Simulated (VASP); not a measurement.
# CsI in VASP: notebook, part 2 of 2

VASP 6.6.1. The steps go on from the part before.

## Step 3: Single point, PBE

This run uses another cell than the first one, of 59.55 Å³/atom.

INCAR reads:

```
SYSTEM = CsI
PREC = Accurate
ENCUT = 500
EDIFF = 1E-6
ISMEAR = 0
SIGMA = 0.05
LREAL = .FALSE.
LASPH = .TRUE.
NELM = 120
ALGO = Normal
ISIF = 2
LWAVE = .FALSE.
LCHARG = .FALSE.
GGA = PE
NBANDS = 15
GGA_COMPAT = .FALSE.
```

KPOINTS reads:

```
Automatic mesh
0
G
  6 6 6
  0 0 0
```

POSCAR reads:

```
CsI
1.0
    0.0000000000      3.9050812520      3.9050812520
    3.9050812520      0.0000000000      3.9050812520
    3.9050812520      3.9050812520      0.0000000000
Cs I
1 1
Direct
    0.0000000000      0.0000000000      0.0000000000
    0.5000000000      0.5000000000      0.5000000000
```

Potentials or basis: VASP PAW PBE potentials, release 64 (Cs_sv, I).

Started as:

```sh
$ cat potpaw_PBE.64/Cs_sv/POTCAR potpaw_PBE.64/I/POTCAR > POTCAR
$ mpirun -np 1 vasp_std > vasp.out
```

OUTCAR:

```text
SYSTEM = CsI
   PREC = Accurate
   ENCUT = 500
   EDIFF = 1E-6
   ISMEAR = 0
   LREAL = .FALSE.
   LASPH = .TRUE.
   NELM = 120
   ISIF = 2
   GGA = PE

 ion  position               nearest neighbor table
   1  0.000  0.000  0.000-
   2  0.500  0.500  0.500-

  LATTYP: Found a face centered cubic cell.
 ALAT       =     7.8101625040

  Lattice vectors:

 A1 = (   0.0000000000,   3.9050812520,   3.9050812520)
[... 460 lines left out ...]
     14       7.5738      0.00000
     15       8.3789      0.00000

------------------------ aborting loop because EDIFF is reached ----------------------------------------

  FORCE on cell =-STRESS in cart. coord.  units (eV):
  Direction    XX          YY          ZZ          XY          YZ          ZX
  --------------------------------------------------------------------------------------
  -------------------------------------------------------------------------------------
  Total        0.1269334      0.1269334      0.1269334      0.0000000      0.0000000     -0.0000000
  in kB        1.7075218      1.7075218      1.7075218      0.0000000      0.0000000     -0.0000000
  external PRESSURE =       1.7075218 kB  Pullay stress =       0.0000000 kB

 VOLUME and BASIS-vectors are now :
 -----------------------------------------------------------------------------
  energy-cutoff  :      500.00
  volume of cell :      119.10
      direct lattice vectors                 reciprocal lattice vectors
     0.000000000  3.905081252  3.905081252    -0.128038309  0.128038309  0.128038309
     3.905081252  0.000000000  3.905081252     0.128038309 -0.128038309  0.128038309
     3.905081252  3.905081252  0.000000000     0.128038309  0.128038309 -0.128038309

 POSITION                                       TOTAL-FORCE (eV/Angst)
 -----------------------------------------------------------------------------------
      0.00000      0.00000      0.00000        -0.000000     -0.000000     -0.000000
      3.90508      3.90508      3.90508         0.000000      0.000000      0.000000
 -----------------------------------------------------------------------------------
    total drift:                                0.000000     -0.000000     -0.000000

  FREE ENERGIE OF THE ION-ELECTRON SYSTEM (eV)
  ---------------------------------------------------
  free  energy   TOTEN  =        -5.5063052636 eV

  energy  without entropy=       -5.5063052636  energy(sigma->0) =       -5.50630526
```

Wall time 22 s (1 thread of Intel Xeon 8259CL, shared host); peak memory 0.25 GiB.

What came out:

```
Free energy            : -5.5063 eV
Pressure               : 0.2 GPa
Band gap on the k mesh : 3.90 eV
```

Caveat: spin-orbit coupling is left out, which moves the levels of the heavy elements.

## Step 4: Single point, r2SCAN

This run uses another cell than the first one, of 59.55 Å³/atom.

POSCAR is that of step 3.

INCAR.step1 reads:

```
SYSTEM = CsI
PREC = Accurate
ENCUT = 550
ISMEAR = 0
SIGMA = 0.05
LREAL = .FALSE.
LASPH = .TRUE.
NELM = 120
NBANDS = 15
GGA = PE
ALGO = Normal
EDIFF = 1E-5
LWAVE = .TRUE.
LCHARG = .FALSE.
GGA_COMPAT = .FALSE.
```

INCAR.step2 reads:

```
SYSTEM = CsI
PREC = Accurate
ENCUT = 550
EDIFF = 1E-6
ISMEAR = 0
SIGMA = 0.05
LREAL = .FALSE.
LASPH = .TRUE.
NELM = 120
ALGO = Normal
ISIF = 2
LWAVE = .FALSE.
LCHARG = .FALSE.
METAGGA = R2SCAN
LMIXTAU = .TRUE.
NBANDS = 15
ISTART = 1
GGA_COMPAT = .FALSE.
```

KPOINTS is that of step 3.

Started as:

```sh
$ cat potpaw_PBE.64/Cs_sv/POTCAR potpaw_PBE.64/I/POTCAR > POTCAR
$ cp INCAR.step1 INCAR
$ mpirun -np 1 vasp_std > vasp.out
$ cp INCAR.step2 INCAR
$ mpirun -np 1 vasp_std > vasp.out
```

It took 2.6 min on 1 thread of Intel Xeon 8259CL, shared host; peak memory 0.29 GiB.

The run converged. Its results:

```yaml
Free_energy: -53.1174 eV
Pressure: -0.1 GPa
Band_gap_on_the_k_mesh: 4.44 eV
```

Levels at points of the mesh, in eV from the valence-band top:
| k point | band 5 | band 6 | band 7 | band 8 | band 9 | band 10 | band 11 | band 12 |
| --- | --- | --- | --- | --- | --- | --- | --- | --- |
| (0.00, 0.00, 0.00) | -6.91 | 0.00 | 0.00 | 0.00 | 4.44 | 6.16 | 6.16 | 6.16 |
| (0.50, 0.00, 0.00) | -6.86 | -0.76 | -0.32 | -0.32 | 6.26 | 6.81 | 7.95 | 7.95 |
| (0.50, 0.50, 0.00) | -6.98 | -0.30 | -0.10 | -0.10 | 4.86 | 6.59 | 7.68 | 8.12 |

Caveat: the PAW data sets were made with another functional, which shifts forces and pressure a little; spin-orbit coupling is left out, which moves the levels of the heavy elements.

## Step 5: Single point, PBE

This run uses another cell than the first one, of 59.55 Å³/atom.

INCAR reads:

```
ALGO = Normal
EDIFF = 1E-6
ENCUT = 500
GGA = PE
GGA_COMPAT = False
ISIF = 2
ISMEAR = 0
LASPH = True
LCHARG = True
LELF = True
LREAL = False
LVHAR = True
LWAVE = False
NBANDS = 15
NELM = 120
PREC = Accurate
SIGMA = 0.05
```

KPOINTS reads:

```
k-points
0
Gamma
  6 6 6
```

POSCAR: that of step 4 with these lines changed.

```diff
@@ -9,2 +9,2 @@
     0.0000000000      0.0000000000      0.0000000000
-    0.5000000000      0.5000000000      0.5000000000
+    0.5109036459      0.4787233208      0.5090830446
```

Potentials or basis: VASP PAW PBE potentials, release 64 (Cs_sv, I).

Started as:

```sh
$ cat potpaw_PBE.64/Cs_sv/POTCAR potpaw_PBE.64/I/POTCAR > POTCAR
$ mpirun -np 1 vasp_std > vasp.out
```

OUTCAR:

```text
EDIFF = 1E-6
   ENCUT = 500
   GGA = PE
   ISIF = 2
   ISMEAR = 0
   LASPH = True
   LREAL = False
   NELM = 120
   PREC = Accurate

 ion  position               nearest neighbor table
   1  0.000  0.000  0.000-
   2  0.511  0.479  0.509-

  LATTYP: Found a face centered cubic cell.
 ALAT       =     7.8101625040

  Lattice vectors:

 A1 = (   0.0000000000,   3.9050812520,   3.9050812520)
[... 614 lines left out ...]
     15       8.4641      0.00000

 [... further k-points ...]

------------------------ aborting loop because EDIFF is reached ----------------------------------------

  FORCE on cell =-STRESS in cart. coord.  units (eV):
  Direction    XX          YY          ZZ          XY          YZ          ZX
  --------------------------------------------------------------------------------------
  -------------------------------------------------------------------------------------
  Total        0.1378387      0.1628542      0.1337702      0.0052016      0.0044449     -0.0026734
  in kB        1.8542212      2.1907327      1.7994910      0.0699728      0.0597939     -0.0359632
  external PRESSURE =       1.9481483 kB  Pullay stress =       0.0000000 kB

 VOLUME and BASIS-vectors are now :
 -----------------------------------------------------------------------------
  energy-cutoff  :      500.00
  volume of cell :      119.10
      direct lattice vectors                 reciprocal lattice vectors
     0.000000000  3.905081252  3.905081252    -0.128038309  0.128038309  0.128038309
     3.905081252  0.000000000  3.905081252     0.128038309 -0.128038309  0.128038309
     3.905081252  3.905081252  0.000000000     0.128038309  0.128038309 -0.128038309

 POSITION                                       TOTAL-FORCE (eV/Angst)
 -----------------------------------------------------------------------------------
      0.00000      0.00000      0.00000        -0.036675      0.061001     -0.031138
      3.85746      3.98313      3.86457         0.036675     -0.061001      0.031138
 -----------------------------------------------------------------------------------
    total drift:                               -0.000026     -0.000004      0.000003

  FREE ENERGIE OF THE ION-ELECTRON SYSTEM (eV)
  ---------------------------------------------------
  free  energy   TOTEN  =        -5.5024342834 eV

  energy  without entropy=       -5.5024342834  energy(sigma->0) =       -5.50243428
```

Run time: 2.9 min. Hardware: 1 thread of Intel Xeon 8259CL, shared host; peak memory 0.37 GiB.

Results:

```
Free energy            : -5.5024 eV
Pressure               : 0.2 GPa
Largest force          : 0.078 eV/Å
Band gap on the k mesh : 3.90 eV
```

Forces in eV/Å, atoms in the order of the input:
```
Cs  -0.037  0.061 -0.031
I    0.037 -0.061  0.031
```

Caveat: spin-orbit coupling is left out, which moves the levels of the heavy elements.

## Step 6: Overview

| level | cell | cutoff (eV) | gap on the mesh (eV) | pressure (GPa) |
| --- | --- | --- | --- | --- |
| PBE | a = 5.231 Å, angles 60.0°, 2 atoms, atomic positions A | 500 | 4.24 | 2.4 |
| PBE | a = 5.523 Å, angles 60.0°, 2 atoms, atomic positions A | 500 | 3.90 | 0.2 |
| r2SCAN | a = 5.523 Å, angles 60.0°, 2 atoms, atomic positions A | 550 | 4.44 | -0.1 |
| PBE | a = 5.523 Å, angles 60.0°, 2 atoms, atomic positions B | 500 | 3.90 | 0.2 |

Alike in all rows: task single point; potentials or basis VASP PAW PBE potentials, release 64 (Cs_sv, I); no spin polarisation; k mesh 6 × 6 × 6; smearing gaussian 0.05 eV.

Caveats: spin-orbit coupling is left out, which moves the levels of the heavy elements; the PAW data sets were made with another functional, which shifts forces and pressure a little (at least some runs).

Absolute energies hang on the potentials; compare differences alone.
